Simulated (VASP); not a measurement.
Crystal: YN.

```xyz
2
Lattice="0.0000 2.6480 2.6480 2.6480 0.0000 2.6480 2.6480 2.6480 0.0000" Properties=species:S:1:pos:R:3 pbc="T T T"
Y     0.0000    0.0000    0.0000
N     1.3240    1.3240    1.3240
```

Program: VASP 6.6.1. Alike in all runs: task single point; no spin polarisation; cell as given; cutoff (eV) 600.

Task: Order these runs on this cell by their pressure, lowest first.
A. level LDA; potentials or basis VASP PAW LDA potentials, release 64 (Y_sv, N); k mesh 8 × 8 × 8; smearing gaussian 0.01 eV
B. level BLYP; potentials or basis VASP PAW PBE potentials, release 64 (Y_sv, N); k mesh 9 × 9 × 9; smearing fermi-dirac 0.05 eV
C. level PBEsol; potentials or basis VASP PAW PBE potentials, release 64 (Y_sv, N); k mesh 8 × 8 × 8; smearing fermi-dirac 0.02 eV
D. level PBE; potentials or basis VASP PAW PBE potentials, release 64 (Y_sv, N); k mesh 9 × 9 × 9; smearing gaussian 0.016 eV

Result: A (-7.0 GPa), C (-4.6 GPa), D (-1.3 GPa), B (2.1 GPa).

Caveats: the PAW data sets were made with another functional, which shifts forces and pressure a little (some runs).

Wall times with 2 atoms in the input: LDA single point, 18 s; PBEsol single point, 25 s; PBE single point, 33 s; BLYP single point, 52 s. They ran on one MPI rank of Intel Xeon Platinum 8259CL (Skylake/Cascade Lake) or Intel Xeon Platinum 8488C (Sapphire Rapids). This isn't a like-for-like benchmark. The hosts were shared, so the times are rough.
